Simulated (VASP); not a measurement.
# NiSeO in VASP: further runs

NiSeO is run at these levels: PBE, r2SCAN; tasks: single point.

Everything below comes from runs of VASP 6.6.1. Logs are shortened: lines on timing, memory, paths and dates and some standing lists are left out, and cuts for length are marked.

### Step 1. The cell of the first run

The cell holds a slab with vacuum, 3 atoms: a = 3.142 Å, b = 3.142 Å, c = 28.918 Å, α = 90.00°, β = 90.00°, γ = 120.00°.

### Step 2. Single point, PBE

The input, INCAR:

```
SYSTEM = NiSeO
PREC = Accurate
ENCUT = 520
EDIFF = 1E-7
ISMEAR = -1
SIGMA = 0.02
LREAL = .FALSE.
LASPH = .TRUE.
NELM = 60
ALGO = Normal
ISIF = 2
LWAVE = .FALSE.
LCHARG = .FALSE.
LDIPOL = .TRUE.
IDIPOL = 3
DIPOL = 0.5 0.5 0.311
GGA = PE
NBANDS = 18
```

The input, KPOINTS:

```
regular mesh
0
G
  12 12 1
  0 0 0
```

The input, POSCAR:

```
NiSeO
1.0
    3.1420631310      0.0000000000      0.0000000000
   -1.5710315655      2.7211064917      0.0000000000
    0.0000000000      0.0000000000     28.9177926664
Ni O Se
1 1 1
Direct
    0.0000000000      0.0000000000      0.3173697276
    0.3333333333      0.6666666667      0.3465547838
    0.6666666667      0.3333333333      0.2697567108
```

Potentials or basis: VASP PAW PBE potentials, release 64 (Ni, O, Se).

The run is started by

```
$ cat potpaw_PBE.64/Ni/POTCAR potpaw_PBE.64/O/POTCAR potpaw_PBE.64/Se/POTCAR > POTCAR
$ mpirun -np 1 vasp_std > vasp.out
```

OUTCAR:

```text
SYSTEM = NiSeO
   PREC = Accurate
   ENCUT = 520
   EDIFF = 1E-7
   ISMEAR = -1
   LREAL = .FALSE.
   LASPH = .TRUE.
   NELM = 60
   ISIF = 2
   GGA = PE

 ion  position               nearest neighbor table
   1  0.000  0.000  0.317-   2 2.00   2 2.00   2 2.00   3 2.28   3 2.28   3 2.28
   2  0.333  0.667  0.347-   1 2.00   1 2.00   1 2.00
   3  0.667  0.333  0.270-   1 2.28   1 2.28   1 2.28

  LATTYP: Found a hexagonal cell.
 ALAT       =     3.1420631310
 C/A-ratio  =     9.2034410070

  Lattice vectors:

 A1 = (   3.1420631310,   0.0000000000,   0.0000000000)
 A2 = (  -1.5710315655,   2.7211064917,   0.0000000000)
 A3 = (   0.0000000000,   0.0000000000,  28.9177926664)

Analysis of symmetry for initial positions (statically):
=====================================================================
 Subroutine PRICEL returns:
 Original cell was already a primitive cell.

 Routine SETGRP: Setting up the symmetry group for a
 hexagonal supercell.

 Subroutine GETGRP returns: Found  6 space group operations
 (whereof  6 operations were pure point group operations)
 out of a pool of 24 trial point group operations.

The static configuration has the point symmetry C_3v.

Analysis of symmetry for dynamics (positions and initial velocities):
=====================================================================
 Subroutine PRICEL returns:
 Original cell was already a primitive cell.

 Routine SETGRP: Setting up the symmetry group for a
 hexagonal supercell.

 Subroutine GETGRP returns: Found  6 space group operations
 (whereof  6 operations were pure point group operations)
 out of a pool of 24 trial point group operations.

The dynamic configuration has the point symmetry C_3v.

 Subroutine INISYM returns: Found  6 space group operations
 (whereof  6 operations are pure point group operations),
 and found     1 'primitive' translations

----------------------------------------------------------------------------------------

                                     Primitive cell

  volume of cell :     247.2439

  direct lattice vectors                    reciprocal lattice vectors
     3.142063131  0.000000000  0.000000000     0.318262224  0.183748781  0.000000000
    -1.571031566  2.721106492  0.000000000     0.000000000  0.367497561  0.000000000
     0.000000000  0.000000000 28.917792666     0.000000000  0.000000000  0.034580786

  length of vectors
     3.142063131  3.142063131 28.917792666     0.367497561  0.367497561  0.034580786

  position of ions in fractional coordinates (direct lattice)
     0.000000000  0.000000000  0.317369728
     0.333333333  0.666666667  0.346554784
     0.666666667  0.333333333  0.269756711

  ion indices of the primitive-cell ions
   primitive index   ion index
                 1           1
                 2           2
                 3           3

----------------------------------------------------------------------------------------

 KPOINTS: regular mesh

Automatic generation of k-mesh.
 Grid dimensions read from file:
 generate k-points for:   12   12    1

 Generating k-lattice:

  Cartesian coordinates                     Fractional coordinates (reciprocal lattice)
     0.026521852  0.015312398  0.000000000     0.083333333  0.000000000  0.000000000
     0.000000000  0.030624797  0.000000000     0.000000000  0.083333333  0.000000000
     0.000000000  0.000000000  0.034580786     0.000000000  0.000000000  1.000000000

  Length of vectors
     0.030624797  0.030624797  0.034580786

  Shift w.r.t. Gamma in fractional coordinates (k-lattice)
     0.000000000  0.000000000  0.000000000

 Subroutine IBZKPT returns following result:
 ===========================================

 Found     19 irreducible k-points:

 Following reciprocal coordinates:
            Coordinates               Weight
  0.000000  0.000000  0.000000      1.000000
  0.083333  0.000000  0.000000      6.000000
  0.166667  0.000000  0.000000      6.000000
  0.250000  0.000000  0.000000      6.000000
  0.333333  0.000000  0.000000      6.000000
  0.416667  0.000000  0.000000      6.000000
[... 11 lines left out ...]
  0.333333  0.250000  0.000000     12.000000
  0.333333  0.333333  0.000000      2.000000
   k-points           NKPTS =     19   k-points in BZ     NKDIM =     19   number of bands    NBANDS=     18
   number of dos      NEDOS =    301   number of ions     NIONS =      3
   total plane-waves  NPLWV = 124416
   dimension x,y,z NGX =    24 NGY =   24 NGZ =  216
   dimension x,y,z NGXF=    48 NGYF=   48 NGZF=  432
   ions per type =               1   1   1
   NGX,Y,Z   is equivalent  to a cutoff of  12.70, 12.70, 12.42 a.u.
   NGXF,Y,Z  is equivalent  to a cutoff of  25.40, 25.40, 24.84 a.u.
 SYSTEM =  NiSeO
   PREC   = accura    normal or accurate (medium, high low for compatibility)
   ISTART =      0    job   : 0-new  1-cont  2-samecut
   ICHARG =      2    charge: 1-file 2-atom 10-const
   ISPIN  =      1    spin polarized calculation?
   LNONCOLLINEAR =      F non collinear calculations
   LSORBIT =      F    spin-orbit coupling
   LASPH  =      T    aspherical Exc in radial PAW
   ENCUT  =  520.0 eV  38.22 Ry    6.18 a.u.   5.84  5.84 53.77*2*pi/ulx,y,z
   NELM   =     60;   NELMIN=  2; NELMDL= -5     # of ELM steps
   EDIFF  = 0.1E-06   stopping-criterion for ELM
   LREAL  =      F    real-space projection
   EDIFFG = 0.1E-05   stopping-criterion for IOM
   NSW    =      0    number of steps for IOM
   IBRION =     -1    ionic relax: 0-MD 1-quasi-New 2-CG
   NFREE  =      0    steps in history (QN), initial steepest desc. (CG)
   ISIF   =      2    stress and relaxation
   ISYM   =      2    0-nonsym 1-usesym 2-fastsym
   POTIM  = 0.5000    time-step for ionic-motion
   TEBEG  =    0.0;   TEEND  =   0.0 temperature during run
   PSTRESS=    0.0 pullay stress
   NELECT =      22.0000    total number of electrons
   NUPDOWN=      -1.0000    fix difference up-down
   EMIN   =  10.00;   EMAX   =-10.00  energy-range for DOS
   EFERMI =   0.00;   METHOD = LEGACY
   ISMEAR =    -1;   SIGMA  =   0.02  broadening in eV -4-tet -1-fermi 0-gaus
   EFERMI_NEDOS =   21; number of points for ismear=-14 and -15
   IALGO  =     38    algorithm
   IMIX   =      4    mixing-type and parameters
     AMIX     =   0.40;   BMIX     =  1.00
     AMIX_MAG =   1.60;   BMIX_MAG =  1.00
  volume/ion in A,a.u.               =      82.41       556.16
  Fermi-wavevector in a.u.,A,eV,Ry     =   0.730871  1.381145  7.267850  0.534172
  Thomas-Fermi vector in A             =   1.822947
   LORBIT       =      0    0 simple, 1 ext, 2 COOP (PROOUT), +10 PAW based schemes
   GGA     = PE    functional components
   LHFCALC =     F    Hartree Fock is set to
   AEXX    =    0.0000 exact exchange contribution
   IVDW    =     0    specifies the selected vdW correction
   LEPSILON=     F    determine dielectric tensor
   LRPA    =     F    only Hartree local field effects (RPA)
 non-spin polarized calculation
  energy-cutoff  :      520.00
  volume of cell :      247.24
 maximum number of plane-waves:      6692
 NGX is ok and might be reduce to    24
   NGX = 11   NGY = 11   NGZ =107

 number of electron      22.0000000 magnetization

 dipolmoment           0.000000      0.000000      0.138904 electrons x Angstroem

 Free energy of the ion-electron system (eV)
  ---------------------------------------------------
  ext. energy  EPLUGINS =         0.00000000
  ---------------------------------------------------
  free energy    TOTEN  =       -14.59376034 eV

  energy without entropy =      -14.58910024  energy(sigma->0) =      -14.59143029

 E-fermi :  -4.3581     XC(G=0):  -2.2184

 val. band max:       -4.3870864571   @ k =   0.1667   0.0833   0.0000
 cond. band min:      -4.3232495798   @ k =   0.3333   0.2500   0.0000
 fundamental gap:      0.0638368773
 Fermi energy:        -4.3581449000

 k-point     1 :       0.0000    0.0000    0.0000
  band No.  band energies     occupation
      1     -22.0886      2.00000
      2     -19.1218      2.00000
      3      -9.5658      2.00000
      4      -8.7660      2.00000
      5      -8.7660      2.00000
      6      -6.5461      2.00000
[... 10 lines left out ...]
     17       2.1157      0.00000
     18       2.8785      0.00000

 k-point     2 :       0.0833    0.0000    0.0000
  band No.  band energies     occupation
      1     -22.0392      2.00000
      2     -19.0490      2.00000
      3      -9.5649      2.00000
      4      -8.7472      2.00000
      5      -8.7262      2.00000
      6      -6.6555      2.00000
[... 10 lines left out ...]
     17       2.2955      0.00000
     18       3.0087      0.00000

 k-point     3 :       0.1667    0.0000    0.0000
  band No.  band energies     occupation
      1     -21.9047      2.00000
      2     -18.8320      2.00000
      3      -9.5721      2.00000
      4      -8.6717      2.00000
      5      -8.6156      2.00000
      6      -7.1077      2.00000
[... 10 lines left out ...]
     17       2.7857      0.00000
     18       3.3868      0.00000

 k-point     4 :       0.2500    0.0000    0.0000
  band No.  band energies     occupation
      1     -21.7230      2.00000
      2     -18.4807      2.00000
      3      -9.5948      2.00000
      4      -8.7555      2.00000
      5      -8.4649      2.00000
      6      -7.7992      2.00000
[... 10 lines left out ...]
     17       3.2828      0.00000
     18       3.6654      0.00000

 k-point     5 :       0.3333    0.0000    0.0000
  band No.  band energies     occupation
      1     -21.5449      2.00000
      2     -18.0369      2.00000
      3      -9.9756      2.00000
      4      -9.2221      2.00000
      5      -8.3302      2.00000
      6      -7.7613      2.00000
[... 10 lines left out ...]
     17       3.5360      0.00000
     18       3.8902      0.00000

 k-point     6 :       0.4167    0.0000    0.0000
  band No.  band energies     occupation
      1     -21.4178      2.00000
      2     -17.6182      2.00000
      3     -10.8212      2.00000
      4      -9.1433      2.00000
      5      -8.2611      2.00000
      6      -7.5193      2.00000
[... 10 lines left out ...]
     17       4.2134      0.00000
     18       4.9949      0.00000

 k-point     7 :       0.5000    0.0000    0.0000
  band No.  band energies     occupation
      1     -21.3719      2.00000
      2     -17.4344      2.00000
      3     -11.1856      2.00000
      4      -9.0498      2.00000
      5      -8.2457      2.00000
      6      -7.4530      2.00000
[... 10 lines left out ...]
     17       5.2100      0.00000
     18       5.6860      0.00000

 k-point     8 :       0.0833    0.0833    0.0000
  band No.  band energies     occupation
      1     -21.9473      2.00000
      2     -18.9040      2.00000
      3      -9.5674      2.00000
      4      -8.6938      2.00000
      5      -8.6547      2.00000
      6      -6.8641      2.00000
[... 10 lines left out ...]
     17       2.6349      0.00000
     18       3.2650      0.00000
[... 124 lines left out ...]
     17       4.2421      0.00000
     18       4.9741      0.00000

 k-point    15 :       0.3333    0.1667    0.0000
  band No.  band energies     occupation
      1     -21.3806      2.00000
      2     -17.4553      2.00000
      3     -10.5655      2.00000
      4      -9.0286      2.00000
      5      -8.5200      2.00000
      6      -8.0614      2.00000
[... 10 lines left out ...]
     17       5.0334      0.00000
     18       5.4041      0.00000

 k-point    16 :       0.4167    0.1667    0.0000
  band No.  band energies     occupation
      1     -21.3428      2.00000
      2     -17.2859      2.00000
      3     -10.8783      2.00000
      4      -8.9432      2.00000
      5      -8.5370      2.00000
      6      -7.9842      2.00000
[... 10 lines left out ...]
     17       5.6477      0.00000
     18       5.9381      0.00000

 k-point    17 :       0.2500    0.2500    0.0000
  band No.  band energies     occupation
      1     -21.3835      2.00000
      2     -17.4622      2.00000
      3     -10.1999      2.00000
      4      -9.1217      2.00000
      5      -8.7650      2.00000
      6      -8.2154      2.00000
[... 10 lines left out ...]
     17       4.9996      0.00000
     18       5.3091      0.00000

 k-point    18 :       0.3333    0.2500    0.0000
  band No.  band energies     occupation
      1     -21.3265      2.00000
      2     -17.1964      2.00000
      3     -10.4724      2.00000
      4      -9.3345      2.00000
      5      -8.7750      2.00000
      6      -8.0183      2.00000
[... 10 lines left out ...]
     17       5.8570      0.00000
     18       6.4370      0.00000

 k-point    19 :       0.3333    0.3333    0.0000
  band No.  band energies     occupation
      1     -21.3076      2.00000
      2     -17.0938      2.00000
      3     -10.1093      2.00000
      4      -9.9605      2.00000
      5      -8.7491      2.00000
      6      -7.7366      2.00000
[... 10 lines left out ...]
     17       6.6840      0.00000
     18       7.0263      0.00000

------------------------ aborting loop because EDIFF is reached ----------------------------------------

 vacuum level on the upper side and lower side of the slab       (xc-potential included)         1.435        -1.450

  FORCE on cell =-STRESS in cart. coord.  units (eV):
  Direction    XX          YY          ZZ          XY          YZ          ZX
  --------------------------------------------------------------------------------------
  -------------------------------------------------------------------------------------
  Total        1.1971626      1.1971626      0.7530531      0.0000000      0.0000000      0.0000000
  in kB        7.7577919      7.7577919      4.8798963      0.0000000      0.0000000      0.0000000
  external PRESSURE =       6.7984933 kB  Pullay stress =       0.0000000 kB

 VOLUME and BASIS-vectors are now :
 -----------------------------------------------------------------------------
  energy-cutoff  :      520.00
  volume of cell :      247.24
      direct lattice vectors                 reciprocal lattice vectors
     3.142063131  0.000000000  0.000000000     0.318262224  0.183748781  0.000000000
    -1.571031566  2.721106492  0.000000000     0.000000000  0.367497561  0.000000000
     0.000000000  0.000000000 28.917792666     0.000000000  0.000000000  0.034580786

 POSITION                                       TOTAL-FORCE (eV/Angst)
 -----------------------------------------------------------------------------------
      0.00000      0.00000      9.17763        -0.000000     -0.000000      0.277996
     -0.00000      1.81407     10.02160         0.000000      0.000000      0.173617
      1.57103      0.90704      7.80077        -0.000000      0.000000     -0.451612
 -----------------------------------------------------------------------------------
    total drift:                                0.000000     -0.000001      0.000073

  FREE ENERGIE OF THE ION-ELECTRON SYSTEM (eV)
  ---------------------------------------------------
  free  energy   TOTEN  =       -14.5937603418 eV

  energy  without entropy=      -14.5891002392  energy(sigma->0) =      -14.59143029

 vacuum level on the upper side and lower side of the slab         3.318         0.379
```

Run time: 2.2 min. Hardware: 1 thread of Intel Xeon Platinum 8259CL at 2.50GHz (Skylake/Cascade Lake), shared host; peak memory 0.38 GiB.

What came out:

| Property | Result |
| --- | --- |
| Free energy | -14.5938 eV |
| Largest force | 0.452 eV/Å |
| Band gap on the k mesh | zero (bands 11 and 12 overlap by 0.08 eV) |

Forces in eV/Å, atoms in the order of the input:
```
Ni   0.000  0.000  0.278
O    0.000  0.000  0.174
Se   0.000  0.000 -0.452
```

Caveat: the run has no spin polarisation; semilocal functionals often make such compounds metallic where correlation or magnetic order opens a gap, which also shifts bond lengths. With open d or f shells a metallic result of PBE can be an artefact of self-interaction; +U or a hybrid may open a gap.

### Step 3. Single point, r2SCAN

POSCAR is that of step 2.

The input, INCAR.step1:

```
  PREC = Accurate
  ENCUT = 520
  ISMEAR = -1
  SIGMA = 0.02
  LREAL = F
  LASPH = T
  NELM = 80
  LDIPOL = T
  IDIPOL = 3
  DIPOL = 0.5 0.5 0.311
  NBANDS = 18
  GGA = PE
  ALGO = Normal
  EDIFF = 1E-4
  LWAVE = T
  LCHARG = F
```

The input, INCAR.step2:

```
  PREC = Accurate
  ENCUT = 520
  EDIFF = 1E-7
  ISMEAR = -1
  SIGMA = 0.02
  LREAL = F
  LASPH = T
  NELM = 80
  ALGO = Normal
  ISIF = 2
  LWAVE = F
  LCHARG = T
  LDIPOL = T
  IDIPOL = 3
  DIPOL = 0.5 0.5 0.311
  METAGGA = R2SCAN
  LMIXTAU = T
  LELF = T
  LVHAR = T
  LVACPOTAV = T
  NBANDS = 18
  ISTART = 1
```

The input, KPOINTS:

```
regular mesh
0
Gamma
  12 12 1
```

Potentials or basis: VASP PAW PBE potentials, release 64 (Ni, O, Se).

The run is started by

```
$ cat potpaw_PBE.64/Ni/POTCAR potpaw_PBE.64/O/POTCAR potpaw_PBE.64/Se/POTCAR > POTCAR
$ cp INCAR.step1 INCAR
$ mpirun -np 1 vasp_std > vasp.out
$ cp INCAR.step2 INCAR
$ mpirun -np 1 vasp_std > vasp.out
```

It took 7 min on 1 thread of Intel Xeon Platinum 8259CL at 2.50GHz (Skylake/Cascade Lake), shared host; peak memory 0.43 GiB.

Results (log left out):

```yaml
Free_energy: -33.0611 eV
Largest_force: 0.070 eV/Å
Band_gap_on_the_k_mesh: 0.04 eV (least direct gap 0.83 eV)
```

Forces on the atoms (eV/Å):
```
Ni   0.000  0.000  0.070
O    0.000  0.000 -0.005
Se   0.000  0.000 -0.065
```

Levels at points of the mesh, in eV from the valence-band top:
| k point | band 7 | band 8 | band 9 | band 10 | band 11 | band 12 | band 13 | band 14 | band 15 | band 16 |
| --- | --- | --- | --- | --- | --- | --- | --- | --- | --- | --- |
| (0.00, 0.00, 0.00) | -2.43 | -2.34 | -0.36 | 0.00 | 0.00 | 2.69 | 2.69 | 4.74 | 5.38 | 6.19 |
| (0.50, 0.00, 0.00) | -2.81 | -2.56 | -1.87 | -1.76 | -0.95 | 1.32 | 1.95 | 6.16 | 7.67 | 9.59 |

Caveat: semilocal functionals underestimate gaps, and a narrow one can read as zero; the PAW data sets were made with another functional, which shifts forces and pressure a little; the run has no spin polarisation.

The gap in the log of VASP goes by the Fermi energy; the results here count the filled bands.